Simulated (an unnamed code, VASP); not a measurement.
## One calculation of Ni, two programs

```
Ni
1.0
     2.44802    0.00000    0.00000
    -1.22401    2.12005    0.00000
     0.00000    0.00000    4.07281
Ni
2
Cartesian
  0.0000 1.4134 1.0182
  1.2240 0.7067 3.0546
```

Alike in both runs: task single point; functional PBEsol; k mesh 16 × 16 × 9; occupations fermi-dirac, width 0.05 eV; collinear spin.

|  | VASP | unnamed code |
| --- | --- | --- |
| version | VASP 6.6.1 | unnamed code |
| potentials or method | VASP PAW PBE potentials, release 64 (Ni), cutoff 520 eV | plane waves, PAW |
| valence electrons in the cell | 20 | 36 |

```csv
,VASP,unnamed code,unnamed code less VASP
net moment per atom (μB),0.00,0.62,+0.618
size of the moment on the site where the two differ most (μB),0.18,0.65,+0.471
```

The net moments are unlike, so the other rows may belong to different states. VASP's potentials were made for PBE, not for PBEsol. Site moments also hang on the region over which each program counts them. VASP's potentials hold 20 valence electrons a cell and the unnamed code's 36, so a difference there can come from the potentials and not from the codes. The unnamed code's warnings: seeded moment not kept.
